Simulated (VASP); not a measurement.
# Si6W in VASP: relaxation of the atoms with PBEsol

Aim: the relaxation of the atoms of Si6W with PBEsol.

All numbers are computed with VASP 6.6.1; they aren't measurements. Logs are shortened: lines on timing, memory, paths and dates and some standing lists are left out, and cuts for length are marked.

### 1 The cell of the first run

The cell holds a slab with vacuum, 7 atoms: a = 3.842 Å, b = 3.842 Å, c = 26.058 Å, α = 90.00°, β = 90.00°, γ = 120.00°.

### 2 Relaxation of the atoms, PBEsol, collinear spin

INCAR reads:

```
  PREC = Accurate
  ENCUT = 520
  EDIFF = 1E-6
  ISMEAR = 0
  SIGMA = 0.05
  LREAL = False
  LASPH = True
  NELM = 150
  ALGO = Normal
  ISIF = 2
  LWAVE = False
  LCHARG = False
  ISPIN = 2
  MAGMOM = 0 0 0 0 0 0 4
  LORBIT = 11
  LMAXMIX = 4
  LDIPOL = True
  IDIPOL = 3
  DIPOL = 0.5 0.5 0.489
  GGA = PS
  IBRION = 2
  NSW = 90
  EDIFFG = -0.03
  KPAR = 4
```

KPOINTS reads:

```
Automatic mesh
0
Gamma
  9 9 1
```

POSCAR reads:

```
Si6W
1.0
    3.8417168286      0.0000000000      0.0000000000
   -1.9208584143      3.3270243677      0.0000000000
    0.0000000000      0.0000000000     26.0576844747
Si W
6 1
Selective dynamics
Direct
    0.3333333333      0.6666666667      0.3261993601  F F F
    0.0000000000      0.0000000000      0.3562936366  F F F
    0.0000000000      0.0000000000      0.4465764664  F F F
    0.6666666667      0.3333333333      0.4759187116  T T T
    0.6666666667      0.3333333333      0.5684833020  T T T
    0.3333333333      0.6666666667      0.5943515567  T T T
    0.0000000000      0.0000000000      0.6557537892  T T T
```

Potentials or basis: VASP PAW PBE potentials, release 64 (Si, W_sv).

On the command line:

```console
$ cat potpaw_PBE.64/Si/POTCAR potpaw_PBE.64/W_sv/POTCAR > POTCAR
$ mpirun -np 4 vasp_std > vasp.out
```

OUTCAR:

```text
PREC = Accurate
   ENCUT = 520
   EDIFF = 1E-6
   ISMEAR = 0
   LREAL = False
   LASPH = True
   NELM = 150
   ISIF = 2
   ISPIN = 2
   LORBIT = 11
   GGA = PS
   IBRION = 2
   NSW = 90
   EDIFFG = -0.03

 ion  position               nearest neighbor table
   1  0.333  0.667  0.326-   2 2.35   2 2.35   2 2.35
   2  0.000  0.000  0.356-   1 2.35   1 2.35   1 2.35   3 2.35
   3  0.000  0.000  0.447-   4 2.35   4 2.35   4 2.35   2 2.35
   4  0.667  0.333  0.476-   3 2.35   3 2.35   3 2.35   5 2.41
   5  0.667  0.333  0.568-   6 2.32   6 2.32   6 2.32   4 2.41   7 3.18   7 3.18   7 3.18
   6  0.333  0.667  0.594-   5 2.32   5 2.32   5 2.32   7 2.73   7 2.73   7 2.73
   7  0.000  0.000  0.656-   6 2.73   6 2.73   6 2.73   5 3.18   5 3.18   5 3.18

  LATTYP: Found a hexagonal cell.
 ALAT       =     3.8417168286
 C/A-ratio  =     6.7828227944

  Lattice vectors:

 A1 = (   3.8417168286,   0.0000000000,   0.0000000000)
 A2 = (  -1.9208584143,   3.3270243677,   0.0000000000)
 A3 = (   0.0000000000,   0.0000000000,  26.0576844747)

Analysis of symmetry for initial positions (statically):
=====================================================================
 Subroutine PRICEL returns:
 Original cell was already a primitive cell.

 Routine SETGRP: Setting up the symmetry group for a
 hexagonal supercell.

 Subroutine GETGRP returns: Found  6 space group operations
 (whereof  6 operations were pure point group operations)
 out of a pool of 24 trial point group operations.

The static configuration has the point symmetry C_3v.

Analysis of symmetry for dynamics (positions and initial velocities):
=====================================================================
 Subroutine PRICEL returns:
 Original cell was already a primitive cell.

 Routine SETGRP: Setting up the symmetry group for a
 hexagonal supercell.

 Subroutine GETGRP returns: Found  6 space group operations
 (whereof  6 operations were pure point group operations)
 out of a pool of 24 trial point group operations.

The dynamic configuration has the point symmetry C_3v.

Analysis of constrained symmetry for selective dynamics:
=====================================================================
 Subroutine PRICEL returns:
 Original cell was already a primitive cell.

 Routine SETGRP: Setting up the symmetry group for a
 hexagonal supercell.

 Subroutine GETGRP returns: Found  6 space group operations
 (whereof  6 operations were pure point group operations)
 out of a pool of 24 trial point group operations.

The constrained configuration has the point symmetry C_3v.

[... 276 lines left out ...]
  FREE ENERGIE OF THE ION-ELECTRON SYSTEM (eV)
  ---------------------------------------------------
  free  energy   TOTEN  =       -43.1643587040 eV

  energy  without entropy=      -43.1601859197  energy(sigma->0) =      -43.16227231

 dipolmoment           0.000000      0.000000      0.079051 electrons x Angstroem

 E-fermi :  -0.0196     XC(G=0):  -4.5794

 val. band max:       -0.0555993333   @ k =   0.3333   0.2222   0.0000
 cond. band min:      -0.0129126574   @ k =   0.3333   0.2222   0.0000
 fundamental gap:      0.0426866759
 Fermi energy:        -0.0195868060

 spin component 1

 k-point     1 :       0.0000    0.0000    0.0000
  band No.  band energies     occupation
      1     -73.0556      1.00000
      2     -37.4989      1.00000
      3     -37.4374      1.00000
      4     -37.4374      1.00000
      5     -12.0184      1.00000
      6     -11.2123      1.00000
[... 664 lines left out ...]
     24       2.2351      0.00000
     25       3.4133      0.00000

[... ionic steps 4 to 13 ...]

--------------------------------------- Ionic step       14  -------------------------------------------

 number of electron      38.0000004 magnetization      -0.9197157

------------------------ aborting loop because EDIFF is reached ----------------------------------------
[... 77 lines left out ...]
--------------------------------------- Ionic step       16  -------------------------------------------

 number of electron      38.0000004 magnetization      -0.9190641

 dipolmoment           0.000000      0.000000     -0.039136 electrons x Angstroem

 Free energy of the ion-electron system (eV)
  ---------------------------------------------------
  ext. energy  EPLUGINS =         0.00000000
  ---------------------------------------------------
  free energy    TOTEN  =       -43.36135643 eV

  energy without entropy =      -43.35630215  energy(sigma->0) =      -43.35882929

 E-fermi :   0.0471     XC(G=0):  -4.5566

 val. band max:        0.0420198194   @ k =   0.3333   0.2222   0.0000
 cond. band min:       0.0688704092   @ k =   0.3333   0.2222   0.0000
 fundamental gap:      0.0268505898
 Fermi energy:         0.0471334501

 spin component 1

 k-point     1 :       0.0000    0.0000    0.0000
  band No.  band energies     occupation
      1     -73.1705      1.00000
      2     -37.5938      1.00000
      3     -37.5361      1.00000
      4     -37.5361      1.00000
      5     -12.3104      1.00000
      6     -11.3455      1.00000
[... 664 lines left out ...]
     24       2.3085      0.00000
     25       3.4930      0.00000

------------------------ aborting loop because EDIFF is reached ----------------------------------------

 vacuum level on the upper side and lower side of the slab       (xc-potential included)        -0.345         0.136

  FORCE on cell =-STRESS in cart. coord.  units (eV):
  Direction    XX          YY          ZZ          XY          YZ          ZX
  --------------------------------------------------------------------------------------
  -------------------------------------------------------------------------------------
  Total        6.2003337      6.2003337     -0.1463073      0.0000000      0.0000000      0.0000000
  in kB       29.8269259     29.8269259     -0.7038163      0.0000000      0.0000000      0.0000000
  external PRESSURE =      19.6500118 kB  Pullay stress =       0.0000000 kB
[... 22 lines left out ...]
  FREE ENERGIE OF THE ION-ELECTRON SYSTEM (eV)
  ---------------------------------------------------
  free  energy   TOTEN  =       -43.3613564318 eV

  energy  without entropy=      -43.3563021535  energy(sigma->0) =      -43.35882929

 reached required accuracy - stopping structural energy minimisation

 vacuum level on the upper side and lower side of the slab         4.205         4.585

 total charge

# of ion       s       p       d       tot
------------------------------------------
    1        0.792   0.853   0.000   1.645
    2        0.755   0.921   0.000   1.676
    3        0.760   0.923   0.000   1.683
    4        0.756   0.940   0.000   1.696
    5        0.726   0.905   0.000   1.632
    6        0.774   1.057   0.000   1.832
    7        2.373   6.192   3.832  12.398
--------------------------------------------------
tot          6.938  11.792   3.832  22.562

 magnetization (x)

# of ion       s       p       d       tot
------------------------------------------
    1       -0.035  -0.180   0.000  -0.215
    2       -0.002  -0.014   0.000  -0.016
    3       -0.011  -0.036   0.000  -0.047
    4       -0.004  -0.015   0.000  -0.018
    5       -0.005  -0.006   0.000  -0.011
    6       -0.001   0.001   0.000  -0.000
    7        0.001   0.001  -0.022  -0.021
--------------------------------------------------
tot         -0.056  -0.249  -0.022  -0.327
```

OSZICAR:

```text
N       E                     dE             d eps       ncg     rms          rms(c)
DAV:   1     0.182779630947E+03    0.18278E+03   -0.17069E+04  1416   0.118E+03
DAV:   2    -0.288229696797E+02   -0.21160E+03   -0.20689E+03  1499   0.227E+02
[... 572 lines left out ...]
DAV:   3    -0.433616098867E+02   -0.17259E-03   -0.28250E-03  1790   0.200E-01    0.646E-02
DAV:   4    -0.433613655931E+02    0.24429E-03   -0.10879E-03  1820   0.128E-01    0.131E-02
DAV:   5    -0.433613649053E+02    0.68779E-06   -0.38386E-05  1682   0.297E-02    0.981E-03
DAV:   6    -0.433613623725E+02    0.25328E-05   -0.10765E-06  1232   0.623E-03    0.709E-03
DAV:   7    -0.433613557124E+02    0.66601E-05   -0.22612E-06   949   0.796E-03    0.240E-03
DAV:   8    -0.433613564318E+02   -0.71946E-06   -0.32385E-07   661   0.306E-03
  16 F= -.43361356E+02 E0= -.43358829E+02  d E =-.345668E-03  mag=    -0.9190
```

CONTCAR:

```text
Si6W
   1.00000000000000
     3.8417168286000001    0.0000000000000000    0.0000000000000000
    -1.9208584143000000    3.3270243677000000    0.0000000000000000
     0.0000000000000000    0.0000000000000000   26.0576844747000003
  Si              W
     6     1
Selective dynamics
Direct
     0.3333333332999970    0.6666666667000030    0.3261993600999986   F   F   F
     0.0000000000000000    0.0000000000000000    0.3562936366000002   F   F   F
     0.0000000000000000    0.0000000000000000    0.4465764664000034   F   F   F
     0.6666666667000030    0.3333333332999970    0.4759544497377451   T   T   T
     0.6666666667000030    0.3333333332999970    0.5663153054516455   T   T   T
     0.3333333332999970    0.6666666667000030    0.6005972877571443   T   T   T
     0.0000000000000000    0.0000000000000000    0.6205864325307719   T   T   T

  0.00000000E+00  0.00000000E+00  0.00000000E+00
  0.00000000E+00  0.00000000E+00  0.00000000E+00
  0.00000000E+00  0.00000000E+00  0.00000000E+00
  0.00000000E+00  0.00000000E+00  0.00000000E+00
  0.00000000E+00  0.00000000E+00  0.00000000E+00
  0.00000000E+00  0.00000000E+00  0.00000000E+00
  0.00000000E+00  0.00000000E+00  0.00000000E+00
```

Wall time 34 min (4 MPI ranks of Intel Xeon 6975P-C (Granite Rapids), shared host); peak memory 0.71 GiB.

What came out:

```yaml
Free_energy: -43.3614 eV
Energy_gained_by_relaxing: 292.1 meV/atom
Ionic_steps: 16
Net_moment: -0.92 μB per cell
Site_moments: Si -0.21, -0.02, -0.05, -0.01, -0.00 (each value once); W -0.02 μB
Valence_electrons_inside_the_program's_atomic_spheres: Si 1.65, 1.68, 1.70, 1.63, 1.83 (each value once); W 12.40
```

The path:
| step | energy change (eV) | largest force on free atoms (eV/Å) | pressure (GPa) |
| --- | --- | --- | --- |
| 1 | 0.0000 | 2.8735 | -2.61 |
| 2 | -0.6883 | 2.8474 | -2.58 |
| 3 | -1.8479 | 1.2849 | 0.39 |
| 4 | -1.8335 | 1.0546 | 1.97 |
| 5 | -1.9078 | 0.5204 | 1.07 |
| 6 | -1.9087 | 0.5854 | 1.17 |
| 7 | -1.9507 | 0.5293 | 1.38 |
| 8 | -1.9557 | 0.5131 | 1.49 |
| 9 | -1.9841 | 0.2689 | 1.35 |
| 10 | -1.9934 | 0.4274 | 1.21 |
| 11 | -2.0126 | 0.3156 | 1.38 |
| 12 | -2.0214 | 0.5206 | 1.62 |
| 13 | -2.0370 | 0.3229 | 1.78 |
| 14 | -2.0445 | 0.0752 | 1.99 |
| 15 | -2.0448 | 0.0311 | 1.98 |
| 16 | -2.0448 | 0.0260 | 1.97 |

Final structure:
```cif
data_structure
_symmetry_space_group_name_H-M 'P 1'
_symmetry_Int_Tables_number 1
_cell_length_a 3.8417
_cell_length_b 3.8417
_cell_length_c 26.0577
_cell_angle_alpha 90.000
_cell_angle_beta 90.000
_cell_angle_gamma 120.000
_cell_volume 333.06
loop_
_atom_site_label
_atom_site_type_symbol
_atom_site_fract_x
_atom_site_fract_y
_atom_site_fract_z
_atom_site_occupancy
Si1 Si 0.33333 0.66667 0.32620 1
Si2 Si 0.00000 0.00000 0.35629 1
Si3 Si 0.00000 0.00000 0.44658 1
Si4 Si 0.66667 0.33333 0.47595 1
Si5 Si 0.66667 0.33333 0.56632 1
Si6 Si 0.33333 0.66667 0.60060 1
W1 W 0.00000 0.00000 0.62059 1
```

Caveat: a moment this small can come from the mesh or the smearing; the PAW data sets were made with another functional, which shifts forces and pressure a little; spin-orbit coupling is left out, which moves the levels of the heavy elements.
